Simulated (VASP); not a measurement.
# GaB4 in VASP: single point with PBE

Aim: the single point of GaB4 with PBE.

All numbers are computed with VASP 6.6.1; they aren't measurements. Logs are shortened: lines on timing, memory, paths and dates and some standing lists are left out, and cuts for length are marked.

**1. The cell of the first run**

The cell holds a sheet with vacuum, 5 atoms: a = 3.002 Å, b = 3.002 Å, c = 30.001 Å, α = 90.00°, β = 90.00°, γ = 120.00°.

**2. Single point, PBE**

INCAR reads:

```
SYSTEM = GaB4
PREC     = Accurate       ! precision mode
ENCUT    = 420            ! plane-wave cutoff, eV
EDIFF    = 1E-6           ! SCF threshold, eV
ISMEAR   = 0              ! smearing method
SIGMA    = 0.1            ! smearing width, eV
LREAL    = .False.        ! projectors in reciprocal space
LASPH    = .True.         ! aspherical terms in the spheres
NELM     = 120            ! most SCF steps
ALGO     = Normal         ! electronic algorithm
ISIF     = 2              ! what is computed and relaxed
LWAVE    = .False.        ! write WAVECAR
LCHARG   = .True.         ! write CHGCAR
LDIPOL   = .True.       
IDIPOL   = 3            
DIPOL    = 0.5 0.5 0.300
GGA      = PE             ! functional
LELF     = .True.         ! ELF
LVHAR    = .True.       
LVACPOTAV= .True.       
NBANDS   = 20             ! bands
GGA_COMPAT= .False.      
NELMDL   = -8
```

KPOINTS reads:

```
Automatic mesh
0
Gamma
  12 12 1
  0 0 0
```

POSCAR reads:

```
GaB4
1.0
    3.0017451927      0.0000000000      0.0000000000
   -1.5008725963      2.5995875926      0.0000000000
    0.0000000000      0.0000000000     30.0006558400
Ga B
1 4
Direct
    0.0000000000      0.0000000000      0.2999934417
    0.3333333333      0.6666666667      0.2434517904
    0.6666666667      0.3333333333      0.2434517904
    0.3333333333      0.6666666667      0.3565350930
    0.6666666667      0.3333333333      0.3565350930
```

Potentials or basis: VASP PAW PBE potentials, release 64 (Ga_d, B).

Launch:

```bash
cat potpaw_PBE.64/Ga_d/POTCAR potpaw_PBE.64/B/POTCAR > POTCAR
mpirun -np 1 vasp_std > vasp.out
```

OUTCAR:

```text
SYSTEM = GaB4
   PREC = Accurate
   ENCUT = 420
   EDIFF = 1E-6
   ISMEAR = 0
   LREAL = .False.
   LASPH = .True.
   NELM = 120
   ISIF = 2
   GGA = PE
   NELMDL = -8

 ion  position               nearest neighbor table
   1  0.000  0.000  0.300-   4 2.43   5 2.43   2 2.43   3 2.43   5 2.43   4 2.43   2 2.43   3 2.43
                             4 2.43   5 2.43   3 2.43   2 2.43
   2  0.333  0.667  0.243-   3 1.73   3 1.73   3 1.73   1 2.43   1 2.43   1 2.43
   3  0.667  0.333  0.243-   2 1.73   2 1.73   2 1.73   1 2.43   1 2.43   1 2.43
   4  0.333  0.667  0.357-   5 1.73   5 1.73   5 1.73   1 2.43   1 2.43   1 2.43
   5  0.667  0.333  0.357-   4 1.73   4 1.73   4 1.73   1 2.43   1 2.43   1 2.43

  LATTYP: Found a hexagonal cell.
 ALAT       =     3.0017451927
 C/A-ratio  =     9.9944045594

  Lattice vectors:

 A1 = (   3.0017451927,   0.0000000000,   0.0000000000)
 A2 = (  -1.5008725963,   2.5995875926,   0.0000000000)
 A3 = (   0.0000000000,   0.0000000000,  30.0006558400)

Analysis of symmetry for initial positions (statically):
=====================================================================
 Subroutine PRICEL returns:
 Original cell was already a primitive cell.

 Routine SETGRP: Setting up the symmetry group for a
 hexagonal supercell.

 Subroutine GETGRP returns: Found 24 space group operations
 (whereof 12 operations were pure point group operations)
 out of a pool of 24 trial point group operations.

The static configuration has the point symmetry C_6v.
 The point group associated with its full space group is D_6h.

Analysis of symmetry for dynamics (positions and initial velocities):
=====================================================================
 Subroutine PRICEL returns:
 Original cell was already a primitive cell.

 Routine SETGRP: Setting up the symmetry group for a
 hexagonal supercell.

 Subroutine GETGRP returns: Found 24 space group operations
 (whereof 12 operations were pure point group operations)
 out of a pool of 24 trial point group operations.

The dynamic configuration has the point symmetry C_6v.
 The point group associated with its full space group is D_6h.

 Subroutine INISYM returns: Found 24 space group operations
 (whereof 12 operations are pure point group operations),
 and found     1 'primitive' translations

----------------------------------------------------------------------------------------

[... 99 lines left out ...]
   ISYM   =      2    0-nonsym 1-usesym 2-fastsym
   POTIM  = 0.5000    time-step for ionic-motion
   TEBEG  =    0.0;   TEEND  =   0.0 temperature during run
   PSTRESS=    0.0 pullay stress
   NELECT =      25.0000    total number of electrons
   NUPDOWN=      -1.0000    fix difference up-down
   EMIN   =  10.00;   EMAX   =-10.00  energy-range for DOS
   EFERMI =   0.00;   METHOD = LEGACY
   ISMEAR =     0;   SIGMA  =   0.10  broadening in eV -4-tet -1-fermi 0-gaus
   EFERMI_NEDOS =   21; number of points for ismear=-14 and -15
   IALGO  =     38    algorithm
   IMIX   =      4    mixing-type and parameters
     AMIX     =   0.40;   BMIX     =  1.00
     AMIX_MAG =   1.60;   BMIX_MAG =  1.00
  volume/ion in A,a.u.               =      46.82       315.96
  Fermi-wavevector in a.u.,A,eV,Ry     =   0.776697  1.467745  8.207834  0.603259
  Thomas-Fermi vector in A             =   1.879229
   LORBIT       =      0    0 simple, 1 ext, 2 COOP (PROOUT), +10 PAW based schemes
   GGA     = PE    functional components
   LHFCALC =     F    Hartree Fock is set to
   AEXX    =    0.0000 exact exchange contribution
   IVDW    =     0    specifies the selected vdW correction
   LEPSILON=     F    determine dielectric tensor
   LRPA    =     F    only Hartree local field effects (RPA)
 non-spin polarized calculation
 Gauss-broadening in eV      SIGMA  =   0.10
  energy-cutoff  :      420.00
  volume of cell :      234.10
 maximum number of plane-waves:      4629
 NGX is ok and might be reduce to    20

 dipolmoment           0.000000      0.000000     -0.000000 electrons x Angstroem

 number of electron      24.9999991 magnetization

 dipolmoment           0.000000      0.000000      0.000000 electrons x Angstroem

 Free energy of the ion-electron system (eV)
  ---------------------------------------------------
  ext. energy  EPLUGINS =         0.00000000
  ---------------------------------------------------
  free energy    TOTEN  =       -26.60737003 eV

  energy without entropy =      -26.60226247  energy(sigma->0) =      -26.60481625

 E-fermi :  -3.3785     XC(G=0):  -2.7527

 val. band max:       -3.5778016012   @ k =   0.3333   0.0833   0.0000
 cond. band min:      -3.3422497968   @ k =   0.3333   0.2500   0.0000
 fundamental gap:      0.2355518044
 Fermi energy:        -3.3784729716

 k-point     1 :       0.0000    0.0000    0.0000
  band No.  band energies     occupation
      1     -18.5432      2.00000
      2     -18.5432      2.00000
      3     -18.5313      2.00000
      4     -18.3901      2.00000
      5     -18.3901      2.00000
      6     -17.0905      2.00000
[... 426 lines left out ...]
     19       5.4134      0.00000
     20       7.7083      0.00000

------------------------ aborting loop because EDIFF is reached ----------------------------------------

 vacuum level on the upper side and lower side of the slab       (xc-potential included)        -0.126        -0.126

  FORCE on cell =-STRESS in cart. coord.  units (eV):
  Direction    XX          YY          ZZ          XY          YZ          ZX
  --------------------------------------------------------------------------------------
  -------------------------------------------------------------------------------------
  Total        0.0154172      0.0154172      0.0091331      0.0000000     -0.0000000      0.0000000
  in kB        0.1055134      0.1055134      0.0625057      0.0000000     -0.0000000      0.0000000
  external PRESSURE =       0.0911775 kB  Pullay stress =       0.0000000 kB

 VOLUME and BASIS-vectors are now :
 -----------------------------------------------------------------------------
  energy-cutoff  :      420.00
  volume of cell :      234.10
      direct lattice vectors                 reciprocal lattice vectors
     3.001745193  0.000000000  0.000000000     0.333139536  0.192338201  0.000000000
    -1.500872596  2.599587593  0.000000000     0.000000000  0.384676401  0.000000000
     0.000000000  0.000000000 30.000655840     0.000000000  0.000000000  0.033332605

 POSITION                                       TOTAL-FORCE (eV/Angst)
 -----------------------------------------------------------------------------------
      0.00000      0.00000      9.00000         0.000000     -0.000000      0.000000
     -0.00000      1.73306      7.30371         0.000000     -0.000000     -0.009111
      1.50087      0.86653      7.30371        -0.000000      0.000000     -0.009111
     -0.00000      1.73306     10.69629        -0.000000     -0.000000      0.009111
      1.50087      0.86653     10.69629        -0.000000      0.000000      0.009111
 -----------------------------------------------------------------------------------
    total drift:                               -0.000000     -0.000000      0.000006

  FREE ENERGIE OF THE ION-ELECTRON SYSTEM (eV)
  ---------------------------------------------------
  free  energy   TOTEN  =       -26.6073700329 eV

  energy  without entropy=      -26.6022624651  energy(sigma->0) =      -26.60481625

 vacuum level on the upper side and lower side of the slab         2.247         2.247
```

OSZICAR:

```text
N       E                     dE             d eps       ncg     rms          rms(c)
DAV:   1     0.141756027655E+03    0.14176E+03   -0.95320E+03   808   0.886E+02
DAV:   2    -0.164153442573E+02   -0.15817E+03   -0.15294E+03  1076   0.225E+02
DAV:   3    -0.294075161989E+02   -0.12992E+02   -0.12810E+02   924   0.780E+01
DAV:   4    -0.298201358618E+02   -0.41262E+00   -0.41174E+00  1168   0.149E+01
[... 16 lines left out ...]
DAV:  21    -0.266073531115E+02   -0.24041E-04   -0.38437E-07   732   0.329E-03    0.403E-04
DAV:  22    -0.266073649250E+02   -0.11814E-04   -0.35256E-07   692   0.239E-03    0.242E-04
DAV:  23    -0.266073680552E+02   -0.31301E-05   -0.24124E-08   664   0.685E-04    0.129E-04
DAV:  24    -0.266073696493E+02   -0.15941E-05   -0.12976E-08   580   0.556E-04    0.404E-05
DAV:  25    -0.266073700329E+02   -0.38352E-06   -0.37622E-09   600   0.296E-04
   1 F= -.26607370E+02 E0= -.26604816E+02  d E =-.510757E-02
```

Run time: 2.1 min. Hardware: 1 thread of Intel Xeon (Emerald Rapids), shared host; peak memory 0.3 GiB.

Results:

- Free energy: -26.6074 eV
- Largest force: 0.009 eV/Å
- Band gap on the k mesh: zero (an odd number of electrons rules out a gap without spin polarisation)
- Work function of the upper face: 5.63 eV
- Work function of the lower face: 5.63 eV

Forces on the atoms (eV/Å):
```
Ga   0.000  0.000  0.000
B    0.000  0.000 -0.009
B    0.000  0.000 -0.009
B    0.000  0.000  0.009
B    0.000  0.000  0.009
```

Caveat: an odd number of electrons without spin polarisation forces a metal; a magnetic or distorted state may lie lower.

The gap in the log of VASP goes by the Fermi energy; the results here count the filled bands.